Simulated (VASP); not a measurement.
# HfO2 in VASP: relaxation of the atoms with PBE

Aim: the relaxation of the atoms of HfO2 with PBE.

Everything below comes from runs of VASP 6.6.1. Logs are shortened: lines on timing, memory, paths and dates and some standing lists are left out, and cuts for length are marked.

## Step 1: The cell of the first run

The cell holds a slab with vacuum, 24 atoms: a = 7.209 Å, b = 5.098 Å, c = 21.407 Å, α = 90.00°, β = 90.00°, γ = 90.00°.

## Step 2: Relaxation of the atoms, PBE

The input, INCAR:

```
SYSTEM = HfO2
ALGO = Normal
DIPOL = 0.5 0.5 0.500
EDIFF = 1E-6
EDIFFG = -0.03
ENCUT = 520
GGA = PE
IBRION = 2
IDIPOL = 3
ISIF = 2
ISMEAR = 0
KPAR = 2
LASPH = .True.
LCHARG = .False.
LDIPOL = .True.
LREAL = Auto
LWAVE = .False.
NELM = 80
NSW = 90
PREC = Accurate
SIGMA = 0.05
```

The input, KPOINTS:

```
k-points
0
Gamma
  2 3 1
  0 0 0
```

The input, POSCAR:

```
HfO2
1.0
    7.2091113505      0.0000000000      0.0000000000
    0.0000000000      5.0976115223      0.0000000000
    0.0000000000      0.0000000000     21.4068335129
Hf O
8 16
Selective dynamics
Direct
    0.2500000000      0.5000000000      0.3737124407  F F F
    0.7500000000      0.5000000000      0.3737124407  F F F
    0.5000000000      0.0000000000      0.4579041469  F F F
    0.0000000000      0.0000000000      0.4579041469  F F F
    0.7500000000      0.5000000000      0.5420958531  T T T
    0.2500000000      0.5000000000      0.5420958531  T T T
    0.0000000000      0.0000000000      0.6262875593  T T T
    0.5000000000      0.0000000000      0.6262875593  T T T
    0.5000000000      0.7500000000      0.3737124407  F F F
    0.0000000000      0.7500000000      0.3737124407  F F F
    0.5000000000      0.2500000000      0.3737124407  F F F
    0.0000000000      0.2500000000      0.3737124407  F F F
    0.7500000000      0.2500000000      0.4579041469  F F F
    0.2500000000      0.2500000000      0.4579041469  F F F
    0.7500000000      0.7500000000      0.4579041469  F F F
    0.2500000000      0.7500000000      0.4579041469  F F F
    0.0000000000      0.7500000000      0.5420958531  T T T
    0.5000000000      0.7500000000      0.5420958531  T T T
    0.0000000000      0.2500000000      0.5420958531  T T T
    0.5000000000      0.2500000000      0.5420958531  T T T
    0.2500000000      0.2500000000      0.6262875593  T T T
    0.7500000000      0.2500000000      0.6262875593  T T T
    0.2500000000      0.7500000000      0.6262875593  T T T
    0.7500000000      0.7500000000      0.6262875593  T T T
```

Potentials or basis: VASP PAW PBE potentials, release 64 (Hf_pv, O).

Command:

```
$ cat potpaw_PBE.64/Hf_pv/POTCAR potpaw_PBE.64/O/POTCAR > POTCAR
$ mpirun -np 4 vasp_std > vasp.out
```

OUTCAR:

```text
SYSTEM = HfO2
   EDIFF = 1E-6
   EDIFFG = -0.03
   ENCUT = 520
   GGA = PE
   IBRION = 2
   ISIF = 2
   ISMEAR = 0
   LASPH = .True.
   LREAL = Auto
   NELM = 80
   NSW = 90
   PREC = Accurate

 ion  position               nearest neighbor table
   1  0.250  0.500  0.374-   9 2.21  10 2.21  11 2.21  12 2.21  14 2.21  16 2.21   2 3.60   2 3.60
                             4 3.60   3 3.60   4 3.60   3 3.60   6 3.60
   2  0.750  0.500  0.374-   9 2.21  10 2.21  11 2.21  12 2.21  13 2.21  15 2.21   1 3.60   1 3.60
                             4 3.60   3 3.60   4 3.60   3 3.60   5 3.60
   3  0.500  0.000  0.458-  13 2.21  14 2.21  15 2.21  16 2.21   9 2.21  11 2.21  18 2.21  20 2.21
                             4 3.60   4 3.60   1 3.60   5 3.60   6 3.60   1 3.60   2 3.60   5 3.60
   4  0.000  0.000  0.458-  13 2.21  14 2.21  15 2.21  16 2.21  10 2.21  12 2.21  17 2.21  19 2.21
                             3 3.60   3 3.60   1 3.60   5 3.60   6 3.60   1 3.60   2 3.60   5 3.60
   5  0.750  0.500  0.542-  17 2.21  18 2.21  19 2.21  20 2.21  13 2.21  15 2.21  22 2.21  24 2.21
                             6 3.60   6 3.60   3 3.60   7 3.60   8 3.60   3 3.60   4 3.60   7 3.60
   6  0.250  0.500  0.542-  17 2.21  18 2.21  19 2.21  20 2.21  14 2.21  16 2.21  21 2.21  23 2.21
                             5 3.60   5 3.60   3 3.60   7 3.60   8 3.60   3 3.60   4 3.60   7 3.60
   7  0.000  0.000  0.626-  21 2.21  22 2.21  23 2.21  24 2.21  17 2.21  19 2.21   8 3.60   8 3.60
                             5 3.60   5 3.60   6 3.60   6 3.60   4 3.60
   8  0.500  0.000  0.626-  21 2.21  22 2.21  23 2.21  24 2.21  18 2.21  20 2.21   7 3.60   7 3.60
                             5 3.60   5 3.60   6 3.60   6 3.60   3 3.60
   9  0.500  0.750  0.374-   1 2.21   2 2.21   3 2.21
[... 23 lines left out ...]
 A1 = (   0.0000000000,  -5.0976115223,   0.0000000000)
 A2 = (   7.2091113505,   0.0000000000,   0.0000000000)
 A3 = (   0.0000000000,   0.0000000000,  21.4068335129)

Analysis of symmetry for initial positions (statically):
=====================================================================
 Subroutine PRICEL returns following result:

  LATTYP: Found a simple orthorhombic cell.
 ALAT       =     3.6045556752
 B/A-ratio  =     1.4142135624
 C/A-ratio  =     5.9388272624
[... 12 lines left out ...]
 Subroutine GETGRP returns: Found  8 space group operations
 (whereof  4 operations were pure point group operations)
 out of a pool of  8 trial point group operations.

The static configuration has the point symmetry C_2v.
 The point group associated with its full space group is D_2h.

Analysis of symmetry for dynamics (positions and initial velocities):
=====================================================================
 Subroutine PRICEL returns following result:

  LATTYP: Found a simple orthorhombic cell.
 ALAT       =     3.6045556752
[... 183 lines left out ...]

--------------------------------------- Ionic step        1  -------------------------------------------

 number of electron     176.0000023 magnetization

 Free energy of the ion-electron system (eV)
  ---------------------------------------------------
  ext. energy  EPLUGINS =         0.00000000
  ---------------------------------------------------
  free energy    TOTEN  =      -232.38559633 eV

  energy without entropy =     -232.38559633  energy(sigma->0) =     -232.38559633

------------------------ aborting loop because EDIFF is reached ----------------------------------------

 vacuum level on the upper side and lower side of the slab       (xc-potential included)        -0.107        -0.107

  FORCE on cell =-STRESS in cart. coord.  units (eV):
  Direction    XX          YY          ZZ          XY          YZ          ZX
  --------------------------------------------------------------------------------------
  -------------------------------------------------------------------------------------
  Total      -44.2463450     -9.8280420    -19.5995260      0.0000000      0.0000000      0.0000000
  in kB      -90.1129242    -20.0159720    -39.9167570      0.0000000      0.0000000      0.0000000
  external PRESSURE =     -50.0152178 kB  Pullay stress =       0.0000000 kB
[... 155 lines left out ...]
  FREE ENERGIE OF THE ION-ELECTRON SYSTEM (eV)
  ---------------------------------------------------
  free  energy   TOTEN  =      -233.6831877193 eV

  energy  without entropy=     -233.6831877193  energy(sigma->0) =     -233.68318772

 dipolmoment           0.000000      0.000000     -0.000847 electrons x Angstroem

[... ionic steps 4 to 7 ...]

--------------------------------------- Ionic step        8  -------------------------------------------

 number of electron     176.0000001 magnetization

------------------------ aborting loop because EDIFF is reached ----------------------------------------
[... 111 lines left out ...]
--------------------------------------- Ionic step       10  -------------------------------------------

 number of electron     176.0000001 magnetization

 dipolmoment           0.000000      0.000000      0.083651 electrons x Angstroem

 Free energy of the ion-electron system (eV)
  ---------------------------------------------------
  ext. energy  EPLUGINS =         0.00000000
  ---------------------------------------------------
  free energy    TOTEN  =      -233.95825572 eV

  energy without entropy =     -233.95825572  energy(sigma->0) =     -233.95825572

 E-fermi :  -0.5247     XC(G=0):  -4.6840

 val. band max:       -0.7707232410   @ k =   0.0000   0.0000   0.0000
 cond. band min:       0.8693458768   @ k =   0.0000   0.0000   0.0000
 fundamental gap:      1.6400691178
 Fermi energy:        -0.5247429121

 k-point     1 :       0.0000    0.0000    0.0000
  band No.  band energies     occupation
      1     -32.5294      2.00000
      2     -32.4727      2.00000
      3     -32.3735      2.00000
      4     -32.3364      2.00000
      5     -32.3345      2.00000
      6     -32.1868      2.00000
[... 401 lines left out ...]
     99       2.7277      0.00000
    100       2.7277      0.00000
 [bands above 100 left out]

------------------------ aborting loop because EDIFF is reached ----------------------------------------

 vacuum level on the upper side and lower side of the slab       (xc-potential included)         0.120        -0.263

  FORCE on cell =-STRESS in cart. coord.  units (eV):
  Direction    XX          YY          ZZ          XY          YZ          ZX
  --------------------------------------------------------------------------------------
  -------------------------------------------------------------------------------------
  Total      -37.3732812     -2.7715354    -11.5373281      0.0000000      0.0000000      0.0000000
  in kB      -76.1151154     -5.6445603    -23.4971357      0.0000000      0.0000000      0.0000000
  external PRESSURE =     -35.0856038 kB  Pullay stress =       0.0000000 kB
[... 39 lines left out ...]
  FREE ENERGIE OF THE ION-ELECTRON SYSTEM (eV)
  ---------------------------------------------------
  free  energy   TOTEN  =      -233.9582557153 eV

  energy  without entropy=     -233.9582557153  energy(sigma->0) =     -233.95825572

 reached required accuracy - stopping structural energy minimisation

 vacuum level on the upper side and lower side of the slab         3.114         2.713
```

CONTCAR:

```text
HfO2
   1.00000000000000
     7.2091113504999997    0.0000000000000000    0.0000000000000000
     0.0000000000000000    5.0976115223000003    0.0000000000000000
     0.0000000000000000    0.0000000000000000   21.4068335129000005
  Hf              O
     8    16
Selective dynamics
Direct
     0.2500000000000000    0.5000000000000000    0.3737124406999968   F   F   F
     0.7500000000000000    0.5000000000000000    0.3737124406999968   F   F   F
     0.5000000000000000    0.0000000000000000    0.4579041468999989   F   F   F
     0.0000000000000000    0.0000000000000000    0.4579041468999989   F   F   F
     0.7500000000000000    0.5000000000000000    0.5504110831697838   T   T   T
     0.2500000000000000    0.5000000000000000    0.5504110831697838   T   T   T
     0.0000000000000000    0.0000000000000000    0.6155594999524306   T   T   T
     0.5000000000000000    0.0000000000000000    0.6155594999524306   T   T   T
     0.5000000000000000    0.7500000000000000    0.3737124406999968   F   F   F
     0.0000000000000000    0.7500000000000000    0.3737124406999968   F   F   F
     0.5000000000000000    0.2500000000000000    0.3737124406999968   F   F   F
     0.0000000000000000    0.2500000000000000    0.3737124406999968   F   F   F
     0.7500000000000000    0.2500000000000000    0.4579041468999989   F   F   F
     0.2500000000000000    0.2500000000000000    0.4579041468999989   F   F   F
     0.7500000000000000    0.7500000000000000    0.4579041468999989   F   F   F
     0.2500000000000000    0.7500000000000000    0.4579041468999989   F   F   F
     0.0000000000000000    0.7468843111157658    0.5427879885363626   T   T   T
[... 30 lines left out ...]
  0.00000000E+00  0.00000000E+00  0.00000000E+00
  0.00000000E+00  0.00000000E+00  0.00000000E+00
```

Wall time 20 min (4 MPI ranks of AMD EPYC 7R13 (Zen 3), shared host); peak memory 0.54 GiB.

Results:

| Property | Result |
| --- | --- |
| Free energy | -233.9583 eV |
| Energy gained by relaxing | 65.5 meV/atom |
| Ionic steps | 10 |
| Band gap on the k mesh | 1.64 eV |

The path:
```
step  energy change (eV)  largest force on free atoms (eV/Å)  pressure (GPa)
   1              0.0000                              4.4356           -5.00
   2             -1.2741                              2.1132           -3.78
   3             -1.2976                              2.0535           -3.97
   4             -1.5350                              0.6279           -3.61
   5             -1.5501                              0.4285           -3.70
   6             -1.5709                              0.1882           -3.49
   7             -1.5710                              0.1556           -3.51
   8             -1.5723                              0.0667           -3.52
   9             -1.5724                              0.0533           -3.51
  10             -1.5727                              0.0297           -3.51
```

Final structure:
```
Hf O
1.0
     7.20911    0.00000    0.00000
     0.00000    5.09761    0.00000
     0.00000    0.00000   21.40683
Hf O
8 16
Direct
  0.25000 0.50000 0.37371
  0.75000 0.50000 0.37371
  0.50000 0.00000 0.45790
  0.00000 0.00000 0.45790
  0.75000 0.50000 0.55041
  0.25000 0.50000 0.55041
  0.00000 0.00000 0.61556
  0.50000 0.00000 0.61556
  0.50000 0.75000 0.37371
  0.00000 0.75000 0.37371
  0.50000 0.25000 0.37371
  0.00000 0.25000 0.37371
  0.75000 0.25000 0.45790
  0.25000 0.25000 0.45790
  0.75000 0.75000 0.45790
  0.25000 0.75000 0.45790
  0.00000 0.74688 0.54279
  0.50000 0.74688 0.54279
  0.00000 0.25312 0.54279
  0.50000 0.25312 0.54279
  0.25000 0.23918 0.62708
  0.75000 0.23918 0.62708
  0.25000 0.76082 0.62708
  0.75000 0.76082 0.62708
```

Caveat: the k points lie up to 0.44 Å⁻¹ apart; spin-orbit coupling is left out, which moves the levels of the heavy elements.
